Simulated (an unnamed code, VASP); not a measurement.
## One calculation of HfO3, two programs

```
Hf O
1.0
     4.02567    0.00000    0.00181
     0.00000    3.22965    0.00000
    -0.94235    0.00000    7.15352
Hf O
2 6
Direct
  0.28770 0.75000 0.66209
  0.71230 0.25000 0.33791
  0.85901 0.75000 0.17501
  0.14099 0.25000 0.82499
  0.23949 0.25000 0.45458
  0.76051 0.75000 0.54542
  0.51153 0.25000 0.82500
  0.48847 0.75000 0.17500
```

Alike in both runs: functional r2SCAN; k mesh 6 × 6 × 4; occupations gaussian, width 0.1 eV; no spin polarisation.

The unnamed code relaxed the structure, and its values are those at the end. VASP's run is a single point on that final structure, the one shown.

|  | VASP | unnamed code |
| --- | --- | --- |
| version | VASP 6.6.1 | unnamed code |
| potentials or method | VASP PAW PBE potentials, release 64 (Hf_pv, O), cutoff 520 eV | scalar-relativistic, plane waves, PAW |
| valence electrons in the cell | 56 | 88 |

```csv
,VASP,unnamed code,unnamed code less VASP
gap on the k mesh at the Fermi level (eV),4.05,4.08,+0.033
least direct gap on the mesh (eV),4.21,4.24,+0.025
pressure (GPa),-2.1,0.0,+2.19
rms of the force components (eV/Å),0.120,0.011,-0.1091
```

VASP's potentials were made for PBE, not for r2SCAN. VASP's potentials hold 56 valence electrons a cell and the unnamed code's 88, so a difference there can come from the potentials and not from the codes.

Spin-orbit coupling is off throughout.

Run times:

|  | unnamed code | VASP |
| --- | --- | --- |
| wall time | 207 s | not given |
| run on | 2 threads | 1 core |
| processor | Intel Xeon at 2.5 GHz (Skylake/Cascade Lake) | AMD EPYC 9R14 (Zen 4) |
| launch command | `dft run input.yaml --threads 2 --pin off --max-ram 5120MiB --backend cpu --events-out ev --progress --plain --runs-dir out` | `mpirun -np 1 vasp_std > vasp.out` |

Each run was timed once on a shared host, so it is rough. The unnamed code's time covers its whole relaxation, of 6 steps. The unnamed code was a development build.
